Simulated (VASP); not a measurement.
# FeSi (P2_13) in VASP: relaxation of cell and atoms with PBE

Aim: the relaxation of cell and atoms of FeSi with PBE.

All numbers are computed with VASP 6.6.1; they aren't measurements. Logs are shortened: lines on timing, memory, paths and dates and some standing lists are left out, and cuts for length are marked.

**1. The cell of the first run**

The structure is cubic, space group P2_13 (No. 198). The conventional cell has a = 4.551 Å, b = 4.551 Å, c = 4.551 Å, α = 90.00°, β = 90.00°, γ = 90.00°. Within 3.1 Å of Fe (site symmetry 3) lie 7 Si at 2.32 to 2.55 Å and 6 Fe at 2.79 Å. Si (site symmetry 3) has 7 Fe at 2.32 to 2.55 Å and 6 Si at 2.82 Å within 3.1 Å.

**2. Relaxation of cell and atoms, PBE, collinear spin, ferromagnetic start**

INCAR reads:

```
SYSTEM = FeSi
PREC     = Accurate       ! precision mode
ENCUT    = 600            ! plane-wave cutoff, eV
EDIFF    = 1E-6           ! SCF threshold, eV
ISMEAR   = 0              ! smearing method
SIGMA    = 0.05           ! smearing width, eV
LREAL    = .FALSE.        ! projectors in reciprocal space
LASPH    = .TRUE.         ! aspherical terms in the spheres
NELM     = 150            ! most SCF steps
ALGO     = Normal         ! electronic algorithm
ISIF     = 3              ! what is computed and relaxed
LWAVE    = .FALSE.        ! write WAVECAR
LCHARG   = .FALSE.        ! write CHGCAR
ISPIN    = 2              ! spin polarisation
MAGMOM   = 2.5 2.5 2.5 2.5 0 0 0 0 ! initial moments
LORBIT   = 11             ! projections on sites
LMAXMIX  = 4              ! l up to which the mixer works
GGA      = PE             ! functional
IBRION   = 2              ! ionic algorithm
NSW      = 80             ! ionic steps
EDIFFG   = -0.01          ! ionic threshold
KPAR     = 4
```

KPOINTS reads:

```
Automatic mesh
0
G
  8 8 8
  0 0 0
```

POSCAR reads:

```
FeSi
1.0
    4.5507000000      0.0000000000      0.0000000000
    0.0000000000      4.5507000000      0.0000000000
    0.0000000000      0.0000000000      4.5507000000
Fe Si
4 4
Direct
    0.1365200000      0.1365200000      0.1365200000
    0.3634800000      0.8634800000      0.6365200000
    0.6365200000      0.3634800000      0.8634800000
    0.8634800000      0.6365200000      0.3634800000
    0.8424000000      0.8424000000      0.8424000000
    0.6576000000      0.1576000000      0.3424000000
    0.3424000000      0.6576000000      0.1576000000
    0.1576000000      0.3424000000      0.6576000000
```

Potentials or basis: VASP PAW PBE potentials, release 64 (Fe, Si).

On the command line:

```bash
> cat potpaw_PBE.64/Fe/POTCAR potpaw_PBE.64/Si/POTCAR > POTCAR
> mpirun -np 4 vasp_std > vasp.out
```

OUTCAR:

```text
SYSTEM = FeSi
   PREC = Accurate
   ENCUT = 600
   EDIFF = 1E-6
   ISMEAR = 0
   LREAL = .FALSE.
   LASPH = .TRUE.
   NELM = 150
   ISIF = 3
   ISPIN = 2
   LORBIT = 11
   GGA = PE
   IBRION = 2
   NSW = 80
   EDIFFG = -0.01

 ion  position               nearest neighbor table
   1  0.137  0.137  0.137-   5 2.32   6 2.37   7 2.37   8 2.37   7 2.55   8 2.55   6 2.55   3 2.79
                             4 2.79   2 2.79   2 2.79   4 2.79   3 2.79
   2  0.363  0.863  0.637-   6 2.32   5 2.37   7 2.37   8 2.37   7 2.55   8 2.55   5 2.55   1 2.79
                             1 2.79   3 2.79   3 2.79   4 2.79   4 2.79
   3  0.637  0.363  0.863-   7 2.32   6 2.37   5 2.37   8 2.37   8 2.55   6 2.55   5 2.55   1 2.79
                             4 2.79   2 2.79   2 2.79   4 2.79   1 2.79
   4  0.863  0.637  0.363-   8 2.32   6 2.37   7 2.37   5 2.37   6 2.55   5 2.55   7 2.55   1 2.79
                             3 2.79   2 2.79   1 2.79   2 2.79   3 2.79
   5  0.842  0.842  0.842-   1 2.32   2 2.37   3 2.37   4 2.37   3 2.55   4 2.55   2 2.55   6 2.82
                             7 2.82   8 2.82   6 2.82   8 2.82   7 2.82
   6  0.658  0.158  0.342-   2 2.32   1 2.37   3 2.37   4 2.37   3 2.55   4 2.55   1 2.55   8 2.82
                             5 2.82   5 2.82   7 2.82   7 2.82   8 2.82
   7  0.342  0.658  0.158-   3 2.32   2 2.37   1 2.37   4 2.37   4 2.55   2 2.55   1 2.55   8 2.82
                             5 2.82   8 2.82   6 2.82   6 2.82   5 2.82
   8  0.158  0.342  0.658-   4 2.32   2 2.37   3 2.37   1 2.37   2 2.55   1 2.55   3 2.55   7 2.82
                             5 2.82   7 2.82   5 2.82   6 2.82   6 2.82

  LATTYP: Found a simple cubic cell.
 ALAT       =     4.5507000000

  Lattice vectors:

 A1 = (   4.5507000000,   0.0000000000,   0.0000000000)
 A2 = (   0.0000000000,   4.5507000000,   0.0000000000)
 A3 = (   0.0000000000,   0.0000000000,   4.5507000000)

Analysis of symmetry for initial positions (statically):
=====================================================================
 Subroutine PRICEL returns:
 Original cell was already a primitive cell.

 Routine SETGRP: Setting up the symmetry group for a
 simple cubic supercell.

 Subroutine GETGRP returns: Found 12 space group operations
 (whereof  3 operations were pure point group operations)
 out of a pool of 48 trial point group operations.

The static configuration has the point symmetry C_3 .
 The point group associated with its full space group is T   .

Analysis of symmetry for dynamics (positions and initial velocities):
=====================================================================
 Subroutine PRICEL returns:
 Original cell was already a primitive cell.

 Routine SETGRP: Setting up the symmetry group for a
 simple cubic supercell.

 Subroutine GETGRP returns: Found 12 space group operations
 (whereof  3 operations were pure point group operations)
 out of a pool of 48 trial point group operations.

The dynamic configuration has the point symmetry C_3 .
 The point group associated with its full space group is T   .

Analysis of structural, dynamic, and magnetic symmetry:
=====================================================================
 Subroutine PRICEL returns:
 Original cell was already a primitive cell.

 Routine SETGRP: Setting up the symmetry group for a
 simple cubic supercell.

 Subroutine GETGRP returns: Found 12 space group operations
 (whereof  3 operations were pure point group operations)
 out of a pool of 48 trial point group operations.

The overall configuration has the point symmetry C_3 .
 The point group associated with its full space group is T   .

 Subroutine INISYM returns: Found 12 space group operations
 (whereof  3 operations are pure point group operations),
 and found     1 'primitive' translations

----------------------------------------------------------------------------------------

                                     Primitive cell

  volume of cell :      94.2399

  direct lattice vectors                    reciprocal lattice vectors
     4.550700000  0.000000000  0.000000000     0.219746413  0.000000000  0.000000000
     0.000000000  4.550700000  0.000000000     0.000000000  0.219746413  0.000000000
     0.000000000  0.000000000  4.550700000     0.000000000  0.000000000  0.219746413

  length of vectors
     4.550700000  4.550700000  4.550700000     0.219746413  0.219746413  0.219746413

  position of ions in fractional coordinates (direct lattice)
     0.136520000  0.136520000  0.136520000
     0.363480000  0.863480000  0.636520000
     0.636520000  0.363480000  0.863480000
     0.863480000  0.636520000  0.363480000
     0.842400000  0.842400000  0.842400000
     0.657600000  0.157600000  0.342400000
     0.342400000  0.657600000  0.157600000
     0.157600000  0.342400000  0.657600000

  ion indices of the primitive-cell ions
   primitive index   ion index
                 1           1
                 2           2
                 3           3
                 4           4
                 5           5
                 6           6
[... 31 lines left out ...]
  0.000000  0.000000  0.000000      1.000000
  0.125000  0.000000  0.000000      6.000000
  0.250000  0.000000  0.000000      6.000000
  0.375000  0.000000  0.000000      6.000000
  0.500000  0.000000  0.000000      3.000000
  0.125000  0.125000  0.000000     12.000000
[... 16 lines left out ...]
  0.250000  0.125000  0.125000     24.000000
  0.375000  0.125000  0.125000     24.000000
 [... further k-points ...]
   k-points           NKPTS =     45   k-points in BZ     NKDIM =     45   number of bands    NBANDS=     34
   number of dos      NEDOS =    301   number of ions     NIONS =      8
   total plane-waves  NPLWV =  46656
   dimension x,y,z NGX =    36 NGY =   36 NGZ =   36
   dimension x,y,z NGXF=    72 NGYF=   72 NGZF=   72
   ions per type =               4   4
   NGX,Y,Z   is equivalent  to a cutoff of  13.15, 13.15, 13.15 a.u.
   NGXF,Y,Z  is equivalent  to a cutoff of  26.30, 26.30, 26.30 a.u.
 SYSTEM =  FeSi
   PREC   = accura    normal or accurate (medium, high low for compatibility)
   ISTART =      0    job   : 0-new  1-cont  2-samecut
   ICHARG =      2    charge: 1-file 2-atom 10-const
   ISPIN  =      2    spin polarized calculation?
   LNONCOLLINEAR =      F non collinear calculations
   LSORBIT =      F    spin-orbit coupling
   LASPH  =      T    aspherical Exc in radial PAW
   ENCUT  =  600.0 eV  44.10 Ry    6.64 a.u.   9.09  9.09  9.09*2*pi/ulx,y,z
   NELM   =    150;   NELMIN=  2; NELMDL= -5     # of ELM steps
   EDIFF  = 0.1E-05   stopping-criterion for ELM
   LREAL  =      F    real-space projection
   EDIFFG = -.1E-01   stopping-criterion for IOM
   NSW    =     80    number of steps for IOM
   IBRION =      2    ionic relax: 0-MD 1-quasi-New 2-CG
   NFREE  =      1    steps in history (QN), initial steepest desc. (CG)
   ISIF   =      3    stress and relaxation
   ISYM   =      2    0-nonsym 1-usesym 2-fastsym
   POTIM  = 0.5000    time-step for ionic-motion
   TEBEG  =    0.0;   TEEND  =   0.0 temperature during run
   PSTRESS=    0.0 pullay stress
   NELECT =      48.0000    total number of electrons
   NUPDOWN=      -1.0000    fix difference up-down
   EMIN   =  10.00;   EMAX   =-10.00  energy-range for DOS
   EFERMI =   0.00;   METHOD = LEGACY
   ISMEAR =     0;   SIGMA  =   0.05  broadening in eV -4-tet -1-fermi 0-gaus
   EFERMI_NEDOS =   21; number of points for ismear=-14 and -15
   IALGO  =     38    algorithm
   IMIX   =      4    mixing-type and parameters
     AMIX     =   0.40;   BMIX     =  1.00
     AMIX_MAG =   1.60;   BMIX_MAG =  1.00
  volume/ion in A,a.u.               =      11.78        79.50
  Fermi-wavevector in a.u.,A,eV,Ry     =   1.307406  2.470639 23.256570  1.709310
  Thomas-Fermi vector in A             =   2.438142
   LORBIT       =     11    0 simple, 1 ext, 2 COOP (PROOUT), +10 PAW based schemes
   GGA     = PE    functional components
   LHFCALC =     F    Hartree Fock is set to
   AEXX    =    0.0000 exact exchange contribution
   IVDW    =     0    specifies the selected vdW correction
   LEPSILON=     F    determine dielectric tensor
   LRPA    =     F    only Hartree local field effects (RPA)
 conjugate gradient relaxation of ions
 spin polarized calculation
 Gauss-broadening in eV      SIGMA  =   0.05
  energy-cutoff  :      600.00
  volume of cell :       94.24
 maximum number of plane-waves:      3178
   NGX = 19   NGY = 19   NGZ = 19

--------------------------------------- Ionic step        1  -------------------------------------------

 number of electron      48.0000000 magnetization      10.0000000

 number of electron      47.9999996 magnetization       3.9039591

 Free energy of the ion-electron system (eV)
  ---------------------------------------------------
  ext. energy  EPLUGINS =         0.00000000
  ---------------------------------------------------
  free energy    TOTEN  =       -58.48447051 eV

  energy without entropy =      -58.47681113  energy(sigma->0) =      -58.48064082

------------------------ aborting loop because EDIFF is reached ----------------------------------------

  FORCE on cell =-STRESS in cart. coord.  units (eV):
  Direction    XX          YY          ZZ          XY          YZ          ZX
  --------------------------------------------------------------------------------------
  -------------------------------------------------------------------------------------
  Total       -5.9680290     -5.9680290     -5.9680290      0.0000000     -0.0000000     -0.0000000
  in kB     -101.4628108   -101.4628108   -101.4628108      0.0000000     -0.0000000     -0.0000000
  external PRESSURE =    -101.4628108 kB  Pullay stress =       0.0000000 kB
[... 31 lines left out ...]
 number of electron      47.9999994 magnetization       0.0059904

 number of electron      47.9999994 magnetization      -0.0012666

 E-fermi :  10.3573     XC(G=0): -13.0072

 val. band max:       10.2778209708   @ k =   0.2500   0.1250   0.1250
 cond. band min:      10.4333527160   @ k =   0.2500   0.2500   0.0000
 fundamental gap:      0.1555317451
 Fermi energy:        10.3573160219

 spin component 1

 k-point     1 :       0.0000    0.0000    0.0000
  band No.  band energies     occupation
      1      -3.3124      1.00000
      2       2.1856      1.00000
      3       2.1856      1.00000
      4       2.1856      1.00000
      5       5.0574      1.00000
      6       5.0574      1.00000
[... 1850 lines left out ...]
  FREE ENERGIE OF THE ION-ELECTRON SYSTEM (eV)
  ---------------------------------------------------
  free  energy   TOTEN  =       -58.7726566845 eV

  energy  without entropy=      -58.7717692444  energy(sigma->0) =      -58.77221296

[... ionic steps 4 to 10 ...]

--------------------------------------- Ionic step       11  -------------------------------------------

 number of electron      48.0000022 magnetization      -0.0000000

 number of electron      48.0000022 magnetization       0.0000000
[... 85 lines left out ...]
 number of electron      48.0000018 magnetization      -0.0000000

 number of electron      48.0000018 magnetization       0.0000000

 Free energy of the ion-electron system (eV)
  ---------------------------------------------------
  ext. energy  EPLUGINS =         0.00000000
  ---------------------------------------------------
  free energy    TOTEN  =       -58.78284724 eV

  energy without entropy =      -58.78224457  energy(sigma->0) =      -58.78254591

 E-fermi :   9.8008     XC(G=0): -12.7982

 val. band max:        9.7201621659   @ k =  -0.1250   0.3750   0.0000
 cond. band min:       9.8797490089   @ k =   0.2500   0.2500   0.0000
 fundamental gap:      0.1595868430
 Fermi energy:         9.8007977642

 spin component 1

 k-point     1 :       0.0000    0.0000    0.0000
  band No.  band energies     occupation
      1      -3.5202      1.00000
      2       1.8342      1.00000
      3       1.8342      1.00000
      4       1.8342      1.00000
      5       4.6708      1.00000
      6       4.6708      1.00000
[... 1806 lines left out ...]
  FREE ENERGIE OF THE ION-ELECTRON SYSTEM (eV)
  ---------------------------------------------------
  free  energy   TOTEN  =       -58.7828472432 eV

  energy  without entropy=      -58.7822445722  energy(sigma->0) =      -58.78254591

 reached required accuracy - stopping structural energy minimisation

 total charge

# of ion       s       p       d       tot
------------------------------------------
    1        0.440   0.646   6.569   7.655
    2        0.440   0.646   6.569   7.655
    3        0.440   0.646   6.569   7.655
    4        0.440   0.646   6.569   7.655
    5        0.737   0.899   0.000   1.636
    6        0.737   0.899   0.000   1.636
    7        0.737   0.899   0.000   1.636
    8        0.737   0.899   0.000   1.636
--------------------------------------------------
tot          4.706   6.178  26.276  37.160

 magnetization (x)

# of ion       s       p       d       tot
------------------------------------------
    1       -0.000  -0.000  -0.000  -0.000
    2       -0.000  -0.000  -0.000  -0.000
    3       -0.000  -0.000  -0.000  -0.000
    4       -0.000  -0.000  -0.000  -0.000
    5        0.000   0.000   0.000   0.000
    6        0.000   0.000   0.000   0.000
    7        0.000   0.000   0.000   0.000
    8        0.000   0.000   0.000   0.000
--------------------------------------------------
tot          0.000   0.000  -0.000  -0.000
```

Wall time 16 min (4 MPI ranks of Oxide Virtual Turin-like, shared host); peak memory 0.4 GiB.

Results:

| Item | Value |
| --- | --- |
| Free energy | -58.7828 eV |
| Relaxed volume | 11.00 Å³/atom |
| Relaxed cell | a = 4.448 Å, b = 4.448 Å, c = 4.448 Å, α = 90.00°, β = 90.00°, γ = 90.00° |
| Space group after relaxing (to 0.1 Å) | P2_13 (No. 198) |
| Energy gained by relaxing | 37.3 meV/atom |
| Ionic steps | 13 |
| Pressure after relaxing | 0.0 GPa |
| Band gap on the k mesh | 0.16 eV (least direct gap 0.17 eV) |
| Net moment | 0.00 μB per cell |
| Valence electrons inside the program's atomic spheres | Fe 7.66; Si 1.64 |

Forces on the atoms (eV/Å):
```
Fe  -0.001 -0.001 -0.001
Fe   0.001  0.001 -0.001
Fe  -0.001  0.001  0.001
Fe   0.001 -0.001  0.001
Si  -0.002 -0.002 -0.002
Si   0.002  0.002 -0.002
Si  -0.002  0.002  0.002
Si   0.002 -0.002  0.002
```

Step by step:
```
step  energy change (eV)  largest force (eV/Å)  pressure (GPa)  volume (Å³)
   1              0.0000                0.1146          -10.15        94.24
   2             -0.1789                0.2505           10.35        84.43
   3             -0.2882                0.2578            1.24        87.48
   4             -0.2898                0.2598           -0.68        88.19
   5             -0.2902                0.2591           -0.17        87.98
   6             -0.2901                0.2588            0.19        87.85
   7             -0.2965                0.0619            0.93        87.59
   8             -0.2966                0.0355            1.11        87.56
   9             -0.2967                0.0534           -1.04        88.40
  10             -0.2982                0.0285            0.03        87.98
  11             -0.2982                0.0290            0.01        87.99
  12             -0.2983                0.0159           -0.03        88.00
  13             -0.2984                0.0027           -0.04        88.02
```

Final structure:
```
CELL_PARAMETERS angstrom
4.44834 0.00000 0.00000
0.00000 4.44834 0.00000
0.00000 0.00000 4.44834
ATOMIC_POSITIONS crystal
Fe 0.13639 0.13639 0.13639
Fe 0.36361 0.86361 0.63639
Fe 0.63639 0.36361 0.86361
Fe 0.86361 0.63639 0.36361
Si 0.84080 0.84080 0.84080
Si 0.65920 0.15920 0.34080
Si 0.34080 0.65920 0.15920
Si 0.15920 0.34080 0.65920
```

Caveat: the moments typed at the start vanished in this run.
